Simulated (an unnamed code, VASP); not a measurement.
**One calculation of BN, two programs**

File INCAR:

```
  PREC = Accurate
  ENCUT = 600
  EDIFF = 1E-6
  ISMEAR = 0
  SIGMA = 0.02
  LREAL = F
  LASPH = T
  NELM = 120
  ALGO = Normal
  ISIF = 2
  LWAVE = F
  LCHARG = F
  NBANDS = 11
  GGA_COMPAT = F
```

KPOINTS

```
Automatic mesh
0
Gamma
  12 12 12
```

File POSCAR:

```
BN
1.0
    0.0000000000      1.8421039983      1.8421039983
    1.8421039983      0.0000000000      1.8421039983
    1.8421039983      1.8421039983      0.0000000000
B N
1 1
Direct
    0.0000000000      0.0000000000      0.0000000000
    0.2500000000      0.2500000000      0.2500000000
```

Input for the unnamed code:

```yaml
crystal:
  lattice:
    - [0.0, 1.8421039983, 1.8421039983]
    - [1.8421039983, 0.0, 1.8421039983]
    - [1.8421039983, 1.8421039983, 0.0]
  atoms:
    - { symbol: B, position: [0.0, 0.0, 0.0] }
    - { symbol: "N", position: [0.25, 0.25, 0.25] }
basis:
  ecutwfc: 420
kpoints:
  mp_grid: { grid: [12, 12, 12] }
hamiltonian:
  xc: lda
  pseudopotentials: { kind: paw, paw: { folder: soft_1 } }
scf:
  occupations: { method: gaussian, width: 0.02 }
output:
  forces: true
  stress: true
  eigenvalues: true
  write_density: true
  write_potential: true
  elf: true
  volumetric_format: npy
```

Alike in both runs: task single point; functional LDA; k mesh 12 × 12 × 12; occupations gaussian, width 0.02 eV; no spin polarisation.

```csv
,VASP,unnamed code
version,VASP 6.6.1,unnamed code
potentials or method,"VASP PAW LDA potentials, release 64 (B, N), cutoff 600 eV","scalar-relativistic, plane waves, PAW"
valence electrons in the cell,8,8
```

|  | VASP | unnamed code | unnamed code less VASP |
| --- | --- | --- | --- |
| gap on the k mesh at the Fermi level (eV) | 4.27 | 4.29 | +0.010 |
| least direct gap on the mesh (eV) | 8.42 | 8.42 | +0.007 |

LDA's correlation is that of Perdew and Zunger in VASP and of Perdew and Wang (1992) in the unnamed code.

Time and hardware:

- unnamed code: 0.64 s of wall time on 4 threads of an Arm Neoverse V1, started by `dft run input.yaml --threads 4 --pin off --max-ram 10240MiB --backend cpu --events-out ev --progress --plain --runs-dir out`.

Each time is that of a single run on a shared host, so it is rough. A run may also have computed things that aren't shown. The unnamed code was a development build.
